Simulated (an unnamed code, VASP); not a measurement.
## ZnS: VASP beside the unnamed code

```
Zn S
1.0
     0.00000    2.73170    2.70465
     2.73170    0.00000    2.70465
     2.73170    2.73170    0.00000
Zn S
1 1
Direct
  0.00000 0.00000 0.00000
  0.75000 0.75000 0.75000
```

Change from the starting cell: equal xx and yy strain of +1 %, crystal datasets.

Alike in both runs: task electric field gradients; functional PBEsol; k mesh 8 × 8 × 8; occupations fermi-dirac, width 0.01 eV; no spin polarisation.

|  | VASP | unnamed code |
| --- | --- | --- |
| version | VASP 6.6.1 | unnamed code |
| potentials or method | VASP PAW PBE potentials, release 64 (Zn, S), cutoff 400 eV | all-electron PAW with datasets made for the crystal, scalar-relativistic |

|  | VASP | unnamed code | unnamed code less VASP |
| --- | --- | --- | --- |
| gap on the k mesh at the Fermi level (eV) | 1.86 | 1.86 | +0.001 |
| pressure (GPa) | -3.6 | -3.5 | +0.09 |
| traceless stress, the component that is largest in VASP (GPa) | 0.28 | 0.29 | +0.002 |
| size of Vzz on the site where it differs most (V/Å²) | 1.7 | 1.8 | +0.09 |

VASP's potentials were made for PBE, not for PBEsol. The unnamed code ran all-electron here, and VASP with PAW potentials.

Run times:

|  | VASP | unnamed code |
| --- | --- | --- |
| wall time | not given | 10 s |
| run on | 1 core | 1 thread |
| processor | Intel Xeon 8259CL | Arm Neoverse V2 |
| launch command | `mpirun -np 1 vasp_std > vasp.out` | `dft run input.yaml --threads 1 --pin off --max-ram 3072MiB --backend cpu --events-out ev --progress --plain --runs-dir out` |

Each run was timed once on a host shared with other jobs, which can slow it. A time includes anything else that the run computed. The unnamed code was a development build. These times show the scale of the cost.
